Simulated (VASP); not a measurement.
# MnPt2 (P-3m1) in VASP: single point with PBEsol

Aim: the single point of MnPt2 with PBEsol.

All numbers are computed with VASP 6.6.1; they aren't measurements. Logs are shortened: lines on timing, memory, paths and dates and some standing lists are left out, and cuts for length are marked.

## Step 1: The cell of the first run

Symmetry: P-3m1, No. 164, trigonal system. Conventional cell: a = 2.693 Å, b = 2.693 Å, c = 6.504 Å, α = 90.00°, β = 90.00°, γ = 120.00°. Within 3.4 Å of Mn (site symmetry -3m) lie 6 Pt at 2.57 Å and 6 Mn at 2.69 Å. Pt (site symmetry 3m) has 3 Mn at 2.57 Å and 9 Pt at 2.69 to 2.88 Å within 3.4 Å.

## Step 2: Single point, PBEsol

INCAR

```
SYSTEM = MnPt2
ALGO = Fast
EDIFF = 1E-6
ENCUT = 520
GGA = PS
ISIF = 2
ISMEAR = 0
LASPH = .True.
LCHARG = .True.
LELF = .True.
LREAL = .False.
LVHAR = .True.
LWAVE = .False.
NBANDS = 24
NELM = 60
PREC = Accurate
SIGMA = 0.1
```

KPOINTS

```
k-points
0
Gamma
  18 18 8
  0 0 0
```

POSCAR

```
MnPt2
1.0
    2.6932484106      0.0000000000      0.0000000000
   -1.3466242053      2.3324215423      0.0000000000
    0.0000000000      0.0000000000      6.5044098865
Mn Pt
1 2
Direct
    0.0000000000      0.0000000000      0.0000000000
    0.3333333333      0.6666666667      0.6858943505
    0.6666666667      0.3333333333      0.3141056495
```

Potentials or basis: VASP PAW PBE potentials, release 64 (Mn_pv, Pt).

Launch:

```
$ cat potpaw_PBE.64/Mn_pv/POTCAR potpaw_PBE.64/Pt/POTCAR > POTCAR
$ mpirun -np 1 vasp_std > vasp.out
```

OUTCAR:

```text
SYSTEM = MnPt2
   EDIFF = 1E-6
   ENCUT = 520
   GGA = PS
   ISIF = 2
   ISMEAR = 0
   LASPH = .True.
   LREAL = .False.
   NELM = 60
   PREC = Accurate

 ion  position               nearest neighbor table
   1  0.000  0.000  0.000-   2 2.57   3 2.57   3 2.57   2 2.57   3 2.57   2 2.57
   2  0.333  0.667  0.686-   1 2.57   1 2.57   1 2.57   3 2.88   3 2.88   3 2.88
   3  0.667  0.333  0.314-   1 2.57   1 2.57   1 2.57   2 2.88   2 2.88   2 2.88

  LATTYP: Found a hexagonal cell.
 ALAT       =     2.6932484106
 C/A-ratio  =     2.4150798199

  Lattice vectors:

 A1 = (   2.6932484106,   0.0000000000,   0.0000000000)
 A2 = (  -1.3466242053,   2.3324215423,   0.0000000000)
 A3 = (   0.0000000000,   0.0000000000,   6.5044098865)

Analysis of symmetry for initial positions (statically):
=====================================================================
 Subroutine PRICEL returns:
 Original cell was already a primitive cell.

 Routine SETGRP: Setting up the symmetry group for a
 hexagonal supercell.

 Subroutine GETGRP returns: Found 12 space group operations
 (whereof 12 operations were pure point group operations)
 out of a pool of 24 trial point group operations.

The static configuration has the point symmetry D_3d.

Analysis of symmetry for dynamics (positions and initial velocities):
=====================================================================
 Subroutine PRICEL returns:
 Original cell was already a primitive cell.

 Routine SETGRP: Setting up the symmetry group for a
 hexagonal supercell.

 Subroutine GETGRP returns: Found 12 space group operations
 (whereof 12 operations were pure point group operations)
 out of a pool of 24 trial point group operations.

The dynamic configuration has the point symmetry D_3d.

 Subroutine INISYM returns: Found 12 space group operations
 (whereof 12 operations are pure point group operations),
 and found     1 'primitive' translations

----------------------------------------------------------------------------------------

                                     Primitive cell

  volume of cell :      40.8593

  direct lattice vectors                    reciprocal lattice vectors
     2.693248411  0.000000000  0.000000000     0.371298836  0.214369483  0.000000000
    -1.346624205  2.332421542  0.000000000     0.000000000  0.428738966  0.000000000
     0.000000000  0.000000000  6.504409887     0.000000000  0.000000000  0.153741849
[... 78 lines left out ...]
   ISTART =      0    job   : 0-new  1-cont  2-samecut
   ICHARG =      2    charge: 1-file 2-atom 10-const
   ISPIN  =      1    spin polarized calculation?
   LNONCOLLINEAR =      F non collinear calculations
   LSORBIT =      F    spin-orbit coupling
   LASPH  =      T    aspherical Exc in radial PAW
   ENCUT  =  520.0 eV  38.22 Ry    6.18 a.u.   5.01  5.01 12.09*2*pi/ulx,y,z
   NELM   =     60;   NELMIN=  2; NELMDL= -5     # of ELM steps
   EDIFF  = 0.1E-05   stopping-criterion for ELM
   LREAL  =      F    real-space projection
   EDIFFG = 0.1E-04   stopping-criterion for IOM
   NSW    =      0    number of steps for IOM
   IBRION =     -1    ionic relax: 0-MD 1-quasi-New 2-CG
   NFREE  =      0    steps in history (QN), initial steepest desc. (CG)
   ISIF   =      2    stress and relaxation
   ISYM   =      2    0-nonsym 1-usesym 2-fastsym
   POTIM  = 0.5000    time-step for ionic-motion
   TEBEG  =    0.0;   TEEND  =   0.0 temperature during run
   PSTRESS=    0.0 pullay stress
   NELECT =      33.0000    total number of electrons
   NUPDOWN=      -1.0000    fix difference up-down
   EMIN   =  10.00;   EMAX   =-10.00  energy-range for DOS
   EFERMI =   0.00;   METHOD = LEGACY
   ISMEAR =     0;   SIGMA  =   0.10  broadening in eV -4-tet -1-fermi 0-gaus
   EFERMI_NEDOS =   21; number of points for ismear=-14 and -15
   IALGO  =     68    algorithm
   IMIX   =      4    mixing-type and parameters
     AMIX     =   0.40;   BMIX     =  1.00
     AMIX_MAG =   1.60;   BMIX_MAG =  1.00
  volume/ion in A,a.u.               =      13.62        91.91
  Fermi-wavevector in a.u.,A,eV,Ry     =   1.524576  2.881031 31.624449  2.324331
  Thomas-Fermi vector in A             =   2.632864
   LORBIT       =      0    0 simple, 1 ext, 2 COOP (PROOUT), +10 PAW based schemes
   GGA     = PS    functional components
   LHFCALC =     F    Hartree Fock is set to
   AEXX    =    0.0000 exact exchange contribution
   IVDW    =     0    specifies the selected vdW correction
   LEPSILON=     F    determine dielectric tensor
   LRPA    =     F    only Hartree local field effects (RPA)
 non-spin polarized calculation
 RMM-DIIS sequential band-by-band and
 Gauss-broadening in eV      SIGMA  =   0.10
  energy-cutoff  :      520.00
  volume of cell :       40.86
 maximum number of plane-waves:      1121
   NGX =  9   NGY =  9   NGZ = 25

 number of electron      33.0000007 magnetization

 Free energy of the ion-electron system (eV)
  ---------------------------------------------------
  ext. energy  EPLUGINS =         0.00000000
  ---------------------------------------------------
  free energy    TOTEN  =       -23.70887914 eV

  energy without entropy =      -23.68688643  energy(sigma->0) =      -23.69788279

 E-fermi :  11.3140     XC(G=0): -13.7735

 val. band max:       11.3107285789   @ k =   0.4444   0.0556   0.5000
 cond. band min:      11.3149788558   @ k =   0.3889   0.1667   0.5000
 fundamental gap:      0.0042502770
 Fermi energy:        11.3140247002

 k-point     1 :       0.0000    0.0000    0.0000
  band No.  band energies     occupation
      1     -36.8471      2.00000
      2     -36.5184      2.00000
      3     -36.5184      2.00000
      4       0.9010      2.00000
      5       2.8795      2.00000
      6       4.9547      2.00000
[... 637 lines left out ...]
     23      19.8243      0.00000
     24      21.5275      0.00000

 [... further k-points ...]
[... 5 lines left out ...]
  --------------------------------------------------------------------------------------
  -------------------------------------------------------------------------------------
  Total       -0.0896262     -0.0896262     -0.0463371      0.0000000      0.0000000      0.0000000
  in kB       -3.5144254     -3.5144254     -1.8169720      0.0000000      0.0000000      0.0000000
  external PRESSURE =      -2.9486076 kB  Pullay stress =       0.0000000 kB

 VOLUME and BASIS-vectors are now :
 -----------------------------------------------------------------------------
  energy-cutoff  :      520.00
  volume of cell :       40.86
      direct lattice vectors                 reciprocal lattice vectors
     2.693248411  0.000000000  0.000000000     0.371298836  0.214369483  0.000000000
    -1.346624205  2.332421542  0.000000000     0.000000000  0.428738966  0.000000000
     0.000000000  0.000000000  6.504409887     0.000000000  0.000000000  0.153741849

 POSITION                                       TOTAL-FORCE (eV/Angst)
 -----------------------------------------------------------------------------------
      0.00000      0.00000      0.00000         0.000000      0.000000     -0.000000
     -0.00000      1.55495      4.46134        -0.000000      0.000000     -0.007000
      1.34662      0.77747      2.04307        -0.000000      0.000000      0.007000
 -----------------------------------------------------------------------------------
    total drift:                                0.000000      0.000000     -0.000000

  FREE ENERGIE OF THE ION-ELECTRON SYSTEM (eV)
  ---------------------------------------------------
  free  energy   TOTEN  =       -23.7088791388 eV

  energy  without entropy=      -23.6868864321  energy(sigma->0) =      -23.69788279
```

stdout:

```text
POSCAR found type information on POSCAR MnPt
 POSCAR found :  2 types and       3 ions
 scaLAPACK will be used
 -----------------------------------------------------------------------------
|                                                                             |
|                                                                             |
|     You enforced a specific xc type in the INCAR file but a different       |
|     I HOPE YOU KNOW WHAT YOU ARE DOING!                                     |
|                                                                             |
 -----------------------------------------------------------------------------

 LDA part: xc-table for (Slater+PW92), standard interpolation
 POSCAR, INCAR and KPOINTS ok, starting setup
 FFT: planning ... GRIDC
 FFT: planning ... GRID_SOFT
 FFT: planning ... GRID
 WAVECAR not read
 entering main loop
```

Run time: 2.4 min. Hardware: 1 thread of Intel Xeon Platinum 8488C (Sapphire Rapids), shared host; peak memory 0.35 GiB.

Results:

* Free energy: -23.7089 eV
* Pressure: -0.3 GPa
* Largest force: 0.007 eV/Å
* Band gap on the k mesh: zero (an odd number of electrons rules out a gap without spin polarisation)

Forces in eV/Å, atoms in the order of the input:
```
Mn   0.000  0.000  0.000
Pt   0.000  0.000 -0.007
Pt   0.000  0.000  0.007
```

Levels at points of the mesh, in eV from the Fermi level:
| k point | band 14 | band 15 | band 16 | band 17 | band 18 | band 19 | band 20 | band 21 |
| --- | --- | --- | --- | --- | --- | --- | --- | --- |
| (0.00, 0.00, 0.00) | -2.48 | -1.47 | -1.26 | -1.26 | -0.46 | -0.46 | 0.39 | 0.39 |
| (0.50, 0.00, 0.00) | 0.09 | 0.10 | 0.77 | 0.81 | 1.09 | 1.72 | 2.53 | 2.72 |
| (0.00, 0.00, 0.50) | -1.93 | -1.93 | -1.83 | -0.44 | -0.44 | -0.36 | 0.69 | 0.69 |
| (0.50, 0.00, 0.50) | -0.66 | -0.02 | 0.17 | 0.30 | 0.44 | 1.03 | 2.93 | 3.50 |

Caveat: the PAW data sets were made with another functional, which shifts forces and pressure a little; spin-orbit coupling is left out, which moves the levels of the heavy elements; the run has no spin polarisation.
